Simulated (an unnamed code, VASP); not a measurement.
# One calculation of Cr, two programs

```
CELL_PARAMETERS angstrom
0.00000 2.74327 2.74327
2.74327 0.00000 2.74327
2.74327 2.74327 0.00000
ATOMIC_POSITIONS crystal
Cr 0.12500 0.12500 0.12500
Cr 0.87500 0.87500 0.87500
```

Alike in both runs: functional BLYP; k mesh 11 × 11 × 11; occupations fermi-dirac, width 0.05 eV; collinear spin.

The unnamed code relaxed the structure, and its values are those at the end. VASP's run is a single point on that final structure, the one shown.

|  | VASP | unnamed code |
| --- | --- | --- |
| version | VASP 6.6.1 | unnamed code |
| potentials or method | VASP PAW PBE potentials, release 64 (Cr_pv) | plane waves (420 eV) with PAW, scalar-relativistic |
| plane-wave cutoff (eV) | 500 | 420 |
| valence electrons in the cell | 24 | 28 |

|  | VASP | unnamed code | unnamed code less VASP |
| --- | --- | --- | --- |
| pressure (GPa) | 0.2 | 0.0 | -0.16 |
| net moment per atom (μB) | 0.00 | 0.00 | 0.000 |
| size of the moment on the site where the two differ most (μB) | 2.85 | 2.63 | -0.222 |

VASP's potentials were made for PBE, not for BLYP. Site moments also hang on the region over which each program counts them. VASP's potentials hold 24 valence electrons a cell and the unnamed code's 28, so a difference there can come from the potentials and not from the codes.
